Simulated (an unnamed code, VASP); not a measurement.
## Two plane-wave programs on Na3VO3F3

POSCAR

```
Na3VO3F3
1.0
    0.0000000000     -3.1740440000      4.5662650000
    2.6819480000     -1.6975600000     -4.5662650000
    5.7654580000      0.0000000000      0.0000000000
Na F O V
3 3 3 1
Direct
    0.2275000000      0.4550000000      0.3175000000
    0.7349000000      0.4698000000      0.7953000000
    0.5100000000      0.0200000000      0.4700000000
    0.8246000000      0.9566000000      0.6908000000
    0.3526000000      0.1772000000      0.6908000000
    0.1320000000      0.4846000000      0.6908000000
    0.2542000000      0.1548000000      0.1533000000
    0.6919000000      0.9461000000      0.1533000000
    0.9006000000      0.5925000000      0.1533000000
    0.0000000000      0.0000000000      0.0000000000
```

INCAR.step1

```
SYSTEM = Na3VO3F3
  PREC = Accurate
  ENCUT = 520
  ISMEAR = -1
  SIGMA = 0.1127
  LREAL = .FALSE.
  LASPH = .TRUE.
  NELM = 80
  NBANDS = 48
  GGA = PE
  ALGO = Normal
  EDIFF = 1E-4
  LWAVE = .TRUE.
  LCHARG = .FALSE.
```

The input INCAR.step2:

```
SYSTEM = Na3VO3F3
  PREC = Accurate
  ENCUT = 520
  EDIFF = 1E-7
  ISMEAR = -1
  SIGMA = 0.1127
  LREAL = .FALSE.
  LASPH = .TRUE.
  NELM = 80
  ALGO = Normal
  ISIF = 2
  LWAVE = .FALSE.
  LCHARG = .FALSE.
  METAGGA = R2SCAN
  LMIXTAU = .TRUE.
  NBANDS = 48
  ISTART = 1
```

KPOINTS

```
Automatic mesh
0
G
  6 6 6
  0 0 0
```

Input for the unnamed code:

```yaml
crystal:
  lattice:
    - [0.0, -3.174044, 4.566265]
    - [2.681948, -1.69756, -4.566265]
    - [5.765458, 0.0, 0.0]
  atoms:
    - { symbol: Na, position: [0.2275, 0.455, 0.3175] }
    - { symbol: F, position: [0.8246, 0.9566, 0.6908] }
    - { symbol: F, position: [0.3526, 0.1772, 0.6908] }
    - { symbol: F, position: [0.132, 0.4846, 0.6908] }
    - { symbol: O, position: [0.2542, 0.1548, 0.1533] }
    - { symbol: O, position: [0.6919, 0.9461, 0.1533] }
    - { symbol: O, position: [0.9006, 0.5925, 0.1533] }
    - { symbol: V, position: [0.0, 0.0, 0.0] }
    - { symbol: Na, position: [0.7349, 0.4698, 0.7953] }
    - { symbol: Na, position: [0.51, 0.02, 0.47] }
  symmetry: { tolerance: 0.0003 }
kpoints:
  mp_grid: { grid: [6, 6, 6], shift: [0, 0, 0] }
  band_path:
    path:
      - [0.0, 0.0, 0.0]
      - [0.0, 0.0, 0.5]
      - [0.25841319, -0.51682639, 0.24158681]
      - [0.25841319, -0.74158681, -0.24158681]
      - [0.5, -0.5, 0.0]
      - [0.0, 0.0, 0.0]
      - [0.3707934, -0.74158681, -0.3707934]
      - [0.25841319, -0.6292066, 0.0]
      - [0.0, -0.5, 0.0]
      - [0.0, 0.0, 0.0]
    npoints: 6
magnetization:
  spin_polarized: false
scf:
  occupations: { method: fermi_dirac, width: 0.1127 }
  lower_state_search: "off"
  max_iter: 200
hamiltonian:
  pseudopotentials: { kind: paw }
  xc: r2scan
basis:
  ecutwfc: 500
  fft_grid_basis: typed
output:
  forces: true
  stress: true
  eigenvalues: true
  populations: true
  elf: true
  write_potential: true
  volumetric_format: npy
  dos:
    e_range: [-12, 8]
    de: 0.05
    projected: { site_lists: { F: [F], Na: [Na], O: [O], V: [V] } }
checkpoint:
  read: saved_state
```

Alike in both runs: task single point; functional r2SCAN; k mesh 6 × 6 × 6; occupations fermi-dirac, width 0.1127 eV; no spin polarisation.

```csv
,VASP,unnamed code
version,VASP 6.6.1,unnamed code
potentials or method,"VASP PAW PBE potentials, release 64 (Na_pv, F, O, V_sv)",PAW plane waves
plane-wave cutoff (eV),520,500
valence electrons in the cell,73,79
```

The unnamed code gave:

- pressure (GPa): -4.2
- rms of the force components (eV/Å): 0.515

Task: What did VASP give for the same quantities?

Result: Pressure (GPa): -4.1; rms of the force components (eV/Å): 0.446.

VASP's potentials were made for PBE, not for r2SCAN. VASP's potentials hold 73 valence electrons a cell and the unnamed code's 79, so a difference there can come from the potentials and not from the codes. The unnamed code's warnings: structure snapped to symmetry.
